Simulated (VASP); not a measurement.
# Co4Ge (Pm-3m) in VASP: single point with PBE

Aim: the single point of Co4Ge with PBE.

Program: VASP 6.6.1. These are calculated values, not measurements. Logs are shortened: lines on timing, memory, paths and dates and some standing lists are left out, and cuts for length are marked.

### Step 1. The cell of the first run

The structure is cubic, space group Pm-3m (No. 221). The conventional cell has a = 4.267 Å, b = 4.267 Å, c = 4.267 Å, α = 90.00°, β = 90.00°, γ = 90.00°. Within 2.8 Å of Co (site symmetry 4/mmm) lie 2 Ge at 2.13 Å. Co (site symmetry m-3m) has 12 Co at 3.02 Å and 8 Ge at 3.70 Å within 4.0 Å. Within 2.8 Å of Ge (site symmetry m-3m) lie 6 Co at 2.13 Å.

The cell was generated, and may not be a known phase.

### Step 2. Single point, PBE, collinear spin, ferromagnetic start

File INCAR:

```
SYSTEM = Co4Ge
PREC = Accurate ; ENCUT = 520
EDIFF = 1E-6 ; ISMEAR = 0
SIGMA = 0.1 ; LREAL = .FALSE.
LASPH = .TRUE. ; NELM = 150
ALGO = Normal ; ISIF = 2
LWAVE = .FALSE. ; LCHARG = .TRUE.
ISPIN = 2 ; MAGMOM = 1.86 1.86 1.86 1.86 0
LORBIT = 11 ; LMAXMIX = 4
GGA = PE ; LELF = .TRUE.
LVHAR = .TRUE. ; NBANDS = 37
```

File KPOINTS:

```
Automatic mesh
0
G
  10 10 10
  0 0 0
```

File POSCAR:

```
Co4Ge
1.0
    4.2670929379      0.0000000000      0.0000000000
    0.0000000000      4.2670929379      0.0000000000
    0.0000000000      0.0000000000      4.2670929379
Co Ge
4 1
Direct
    0.5000000000      0.0000000000      0.0000000000
    0.0000000000      0.5000000000      0.0000000000
    0.0000000000      0.0000000000      0.5000000000
    0.5000000000      0.5000000000      0.5000000000
    0.0000000000      0.0000000000      0.0000000000
```

Potentials or basis: VASP PAW PBE potentials, release 64 (Co, Ge_d).

Run with:

```bash
> cat potpaw_PBE.64/Co/POTCAR potpaw_PBE.64/Ge_d/POTCAR > POTCAR
> mpirun -np 1 vasp_std > vasp.out
```

OUTCAR:

```text
SYSTEM = Co4Ge
   PREC = Accurate
   ENCUT = 520
   EDIFF = 1E-6
   ISMEAR = 0
   LREAL = .FALSE.
   LASPH = .TRUE.
   NELM = 150
   ISIF = 2
   ISPIN = 2
   LORBIT = 11
   GGA = PE

 ion  position               nearest neighbor table
   1  0.500  0.000  0.000-   5 2.13   5 2.13   4 3.02   2 3.02   3 3.02   4 3.02   2 3.02   4 3.02
                             4 3.02   2 3.02   3 3.02   3 3.02   3 3.02   2 3.02
   2  0.000  0.500  0.000-   5 2.13   5 2.13   4 3.02   1 3.02   3 3.02   4 3.02   1 3.02   3 3.02
                             3 3.02   3 3.02   1 3.02   4 3.02   4 3.02   1 3.02
   3  0.000  0.000  0.500-   5 2.13   5 2.13   4 3.02   1 3.02   1 3.02   2 3.02   2 3.02   2 3.02
                             4 3.02   2 3.02   1 3.02   4 3.02   1 3.02   4 3.02
   4  0.500  0.500  0.500-   1 3.02   2 3.02   3 3.02   1 3.02   2 3.02   1 3.02   3 3.02   1 3.02
                             2 3.02   3 3.02   2 3.02   3 3.02
   5  0.000  0.000  0.000-   1 2.13   2 2.13   3 2.13   3 2.13   2 2.13   1 2.13

  LATTYP: Found a simple cubic cell.
 ALAT       =     4.2670929379

  Lattice vectors:

 A1 = (   4.2670929379,   0.0000000000,   0.0000000000)
 A2 = (   0.0000000000,   4.2670929379,   0.0000000000)
 A3 = (   0.0000000000,   0.0000000000,   4.2670929379)

Analysis of symmetry for initial positions (statically):
=====================================================================
 Subroutine PRICEL returns:
 Original cell was already a primitive cell.

 Routine SETGRP: Setting up the symmetry group for a
 simple cubic supercell.

 Subroutine GETGRP returns: Found 48 space group operations
 (whereof 48 operations were pure point group operations)
 out of a pool of 48 trial point group operations.

The static configuration has the point symmetry O_h .

Analysis of symmetry for dynamics (positions and initial velocities):
=====================================================================
 Subroutine PRICEL returns:
 Original cell was already a primitive cell.

 Routine SETGRP: Setting up the symmetry group for a
 simple cubic supercell.

 Subroutine GETGRP returns: Found 48 space group operations
 (whereof 48 operations were pure point group operations)
 out of a pool of 48 trial point group operations.

The dynamic configuration has the point symmetry O_h .

Analysis of structural, dynamic, and magnetic symmetry:
=====================================================================
 Subroutine PRICEL returns:
 Original cell was already a primitive cell.

 Routine SETGRP: Setting up the symmetry group for a
 simple cubic supercell.

 Subroutine GETGRP returns: Found 48 space group operations
 (whereof 48 operations were pure point group operations)
 out of a pool of 48 trial point group operations.

The overall configuration has the point symmetry O_h .

 Subroutine INISYM returns: Found 48 space group operations
 (whereof 48 operations are pure point group operations),
 and found     1 'primitive' translations

----------------------------------------------------------------------------------------

                                     Primitive cell

  volume of cell :      77.6956

  direct lattice vectors                    reciprocal lattice vectors
     4.267092938  0.000000000  0.000000000     0.234351587  0.000000000  0.000000000
     0.000000000  4.267092938  0.000000000     0.000000000  0.234351587  0.000000000
     0.000000000  0.000000000  4.267092938     0.000000000  0.000000000  0.234351587

  length of vectors
     4.267092938  4.267092938  4.267092938     0.234351587  0.234351587  0.234351587

  position of ions in fractional coordinates (direct lattice)
     0.500000000  0.000000000  0.000000000
     0.000000000  0.500000000  0.000000000
     0.000000000  0.000000000  0.500000000
     0.500000000  0.500000000  0.500000000
     0.000000000  0.000000000  0.000000000

  ion indices of the primitive-cell ions
   primitive index   ion index
                 1           1
                 2           2
                 3           3
                 4           4
                 5           5

----------------------------------------------------------------------------------------

 KPOINTS: Automatic mesh

Automatic generation of k-mesh.
 Grid dimensions read from file:
 generate k-points for:   10   10   10

 Generating k-lattice:

  Cartesian coordinates                     Fractional coordinates (reciprocal lattice)
     0.023435159  0.000000000  0.000000000     0.100000000  0.000000000  0.000000000
     0.000000000  0.023435159  0.000000000     0.000000000  0.100000000  0.000000000
     0.000000000  0.000000000  0.023435159     0.000000000  0.000000000  0.100000000

  Length of vectors
     0.023435159  0.023435159  0.023435159

  Shift w.r.t. Gamma in fractional coordinates (k-lattice)
     0.000000000  0.000000000  0.000000000

 Subroutine IBZKPT returns following result:
 ===========================================

 Found     56 irreducible k-points:

 Following reciprocal coordinates:
            Coordinates               Weight
  0.000000  0.000000  0.000000      1.000000
  0.100000  0.000000  0.000000      6.000000
  0.200000  0.000000  0.000000      6.000000
  0.300000  0.000000  0.000000      6.000000
  0.400000  0.000000  0.000000      6.000000
  0.500000  0.000000  0.000000      3.000000
[... 16 lines left out ...]
  0.200000  0.100000  0.100000     24.000000
  0.300000  0.100000  0.100000     24.000000
 [... further k-points ...]
   k-points           NKPTS =     56   k-points in BZ     NKDIM =     56   number of bands    NBANDS=     37
   number of dos      NEDOS =    301   number of ions     NIONS =      5
   total plane-waves  NPLWV =  32768
   dimension x,y,z NGX =    32 NGY =   32 NGZ =   32
   dimension x,y,z NGXF=    64 NGYF=   64 NGZF=   64
   ions per type =               4   1
   NGX,Y,Z   is equivalent  to a cutoff of  12.47, 12.47, 12.47 a.u.
   NGXF,Y,Z  is equivalent  to a cutoff of  24.93, 24.93, 24.93 a.u.
 SYSTEM =  Co4Ge
   PREC   = accura    normal or accurate (medium, high low for compatibility)
   ISTART =      0    job   : 0-new  1-cont  2-samecut
   ICHARG =      2    charge: 1-file 2-atom 10-const
   ISPIN  =      2    spin polarized calculation?
   LNONCOLLINEAR =      F non collinear calculations
   LSORBIT =      F    spin-orbit coupling
   LASPH  =      T    aspherical Exc in radial PAW
   ENCUT  =  520.0 eV  38.22 Ry    6.18 a.u.   7.93  7.93  7.93*2*pi/ulx,y,z
   NELM   =    150;   NELMIN=  2; NELMDL= -5     # of ELM steps
   EDIFF  = 0.1E-05   stopping-criterion for ELM
   LREAL  =      F    real-space projection
   EDIFFG = 0.1E-04   stopping-criterion for IOM
   NSW    =      0    number of steps for IOM
   IBRION =     -1    ionic relax: 0-MD 1-quasi-New 2-CG
   NFREE  =      0    steps in history (QN), initial steepest desc. (CG)
   ISIF   =      2    stress and relaxation
   ISYM   =      2    0-nonsym 1-usesym 2-fastsym
   POTIM  = 0.5000    time-step for ionic-motion
   TEBEG  =    0.0;   TEEND  =   0.0 temperature during run
   PSTRESS=    0.0 pullay stress
   NELECT =      50.0000    total number of electrons
   NUPDOWN=      -1.0000    fix difference up-down
   EMIN   =  10.00;   EMAX   =-10.00  energy-range for DOS
   EFERMI =   0.00;   METHOD = LEGACY
   ISMEAR =     0;   SIGMA  =   0.10  broadening in eV -4-tet -1-fermi 0-gaus
   EFERMI_NEDOS =   21; number of points for ismear=-14 and -15
   IALGO  =     38    algorithm
   IMIX   =      4    mixing-type and parameters
     AMIX     =   0.40;   BMIX     =  1.00
     AMIX_MAG =   1.60;   BMIX_MAG =  1.00
  volume/ion in A,a.u.               =      15.54       104.86
  Fermi-wavevector in a.u.,A,eV,Ry     =   1.413403  2.670945 27.180475  1.997709
  Thomas-Fermi vector in A             =   2.535052
   LORBIT       =     11    0 simple, 1 ext, 2 COOP (PROOUT), +10 PAW based schemes
   GGA     = PE    functional components
   LHFCALC =     F    Hartree Fock is set to
   AEXX    =    0.0000 exact exchange contribution
   IVDW    =     0    specifies the selected vdW correction
   LEPSILON=     F    determine dielectric tensor
   LRPA    =     F    only Hartree local field effects (RPA)
 spin polarized calculation
 Gauss-broadening in eV      SIGMA  =   0.10
  energy-cutoff  :      520.00
  volume of cell :       77.70
 maximum number of plane-waves:      2176
 NGX is ok and might be reduce to    32

 number of electron      49.9999958 magnetization       6.0840805

 Free energy of the ion-electron system (eV)
  ---------------------------------------------------
  ext. energy  EPLUGINS =         0.00000000
  ---------------------------------------------------
  free energy    TOTEN  =       -27.06020671 eV

  energy without entropy =      -27.00446742  energy(sigma->0) =      -27.03233707

 E-fermi :   6.3789     XC(G=0): -11.4130

 val. band max:        6.3784838245   @ k =   0.3000   0.1000   0.1000
 cond. band min:       6.3810769887   @ k =   0.5000   0.2000   0.2000
 fundamental gap:      0.0025931641
 Fermi energy:         6.3788566888

 spin component 1

 k-point     1 :       0.0000    0.0000    0.0000
  band No.  band energies     occupation
      1     -17.8142      1.00000
      2     -17.8142      1.00000
      3     -17.6810      1.00000
      4     -17.6810      1.00000
      5     -17.6810      1.00000
      6      -4.7495      1.00000
[... 29 lines left out ...]
     36      15.6557      0.00000
     37      15.6557      0.00000

 k-point     2 :       0.1000    0.0000    0.0000
  band No.  band energies     occupation
      1     -17.8142      1.00000
      2     -17.8106      1.00000
      3     -17.6810      1.00000
      4     -17.6806      1.00000
      5     -17.6806      1.00000
      6      -4.6916      1.00000
[... 29 lines left out ...]
     36      15.2401      0.00000
     37      15.3967      0.00000
[... 838 lines left out ...]
     36      14.4745      0.00000
     37      14.5048      0.00000

 k-point    24 :       0.3000    0.1000    0.1000
  band No.  band energies     occupation
      1     -17.8086      1.00000
      2     -17.7873      1.00000
      3     -17.6800      1.00000
      4     -17.6776      1.00000
      5     -17.6776      1.00000
      6      -4.1839      1.00000
[... 29 lines left out ...]
     36      14.3680      0.00000
     37      14.5553      0.00000

 [... further k-points ...]

 spin component 2

 k-point     1 :       0.0000    0.0000    0.0000
  band No.  band energies     occupation
      1     -17.8196      1.00000
      2     -17.8196      1.00000
      3     -17.6937      1.00000
      4     -17.6937      1.00000
      5     -17.6937      1.00000
      6      -4.7068      1.00000
[... 29 lines left out ...]
     36      15.7701      0.00000
     37      15.7701      0.00000

 k-point     2 :       0.1000    0.0000    0.0000
  band No.  band energies     occupation
      1     -17.8196      1.00000
      2     -17.8161      1.00000
      3     -17.6937      1.00000
      4     -17.6933      1.00000
      5     -17.6933      1.00000
      6      -4.6494      1.00000
[... 29 lines left out ...]
     36      15.3822      0.00000
     37      15.5484      0.00000
[... 838 lines left out ...]
     36      14.7012      0.00000
     37      14.7242      0.00000

 k-point    24 :       0.3000    0.1000    0.1000
  band No.  band energies     occupation
      1     -17.8142      1.00000
      2     -17.7934      1.00000
      3     -17.6928      1.00000
      4     -17.6904      1.00000
      5     -17.6904      1.00000
      6      -4.1483      1.00000
[... 29 lines left out ...]
     36      14.6182      0.00000
     37      14.8957      0.00000

 [... further k-points ...]

------------------------ aborting loop because EDIFF is reached ----------------------------------------

  FORCE on cell =-STRESS in cart. coord.  units (eV):
  Direction    XX          YY          ZZ          XY          YZ          ZX
  --------------------------------------------------------------------------------------
  -------------------------------------------------------------------------------------
  Total        0.1083543      0.1083543      0.1083543      0.0000000      0.0000000      0.0000000
  in kB        2.2343982      2.2343982      2.2343982      0.0000000      0.0000000      0.0000000
  external PRESSURE =       2.2343982 kB  Pullay stress =       0.0000000 kB

 VOLUME and BASIS-vectors are now :
 -----------------------------------------------------------------------------
  energy-cutoff  :      520.00
  volume of cell :       77.70
      direct lattice vectors                 reciprocal lattice vectors
     4.267092938  0.000000000  0.000000000     0.234351587  0.000000000  0.000000000
     0.000000000  4.267092938  0.000000000     0.000000000  0.234351587  0.000000000
     0.000000000  0.000000000  4.267092938     0.000000000  0.000000000  0.234351587

 POSITION                                       TOTAL-FORCE (eV/Angst)
 -----------------------------------------------------------------------------------
      2.13355      0.00000      0.00000         0.000000      0.000000      0.000000
      0.00000      2.13355      0.00000         0.000000      0.000000      0.000000
      0.00000      0.00000      2.13355         0.000000      0.000000      0.000000
      2.13355      2.13355      2.13355         0.000000      0.000000      0.000000
      0.00000      0.00000      0.00000         0.000000      0.000000      0.000000
 -----------------------------------------------------------------------------------
    total drift:                                0.000000      0.000000     -0.000000

  FREE ENERGIE OF THE ION-ELECTRON SYSTEM (eV)
  ---------------------------------------------------
  free  energy   TOTEN  =       -27.0602067072 eV

  energy  without entropy=      -27.0044674232  energy(sigma->0) =      -27.03233707

 total charge

# of ion       s       p       d       tot
------------------------------------------
    1        0.390   0.395   7.365   8.150
    2        0.390   0.395   7.365   8.150
    3        0.390   0.395   7.365   8.150
    4        0.301   0.200   7.088   7.589
    5        1.201   1.596  10.211  13.008
--------------------------------------------------
tot          2.672   2.980  39.395  45.047

 magnetization (x)

# of ion       s       p       d       tot
------------------------------------------
    1        0.010  -0.009   1.386   1.387
    2        0.010  -0.009   1.386   1.387
    3        0.010  -0.009   1.386   1.387
    4       -0.005  -0.008   2.166   2.153
    5        0.000  -0.047  -0.015  -0.062
--------------------------------------------------
tot          0.026  -0.082   6.310   6.253
```

Run time: 6.9 min. Hardware: 1 thread of Intel Xeon 8481C, shared host; peak memory 0.37 GiB.

What came out:

```yaml
Free_energy: -27.0602 eV
Pressure: 0.2 GPa
Net_moment: 6.08 μB per cell
Site_moments: Co +1.39, +2.15 (each value once); Ge -0.06 μB
Valence_electrons_inside_the_program's_atomic_spheres: Co 8.15, 7.59 (each value once); Ge 13.01
```
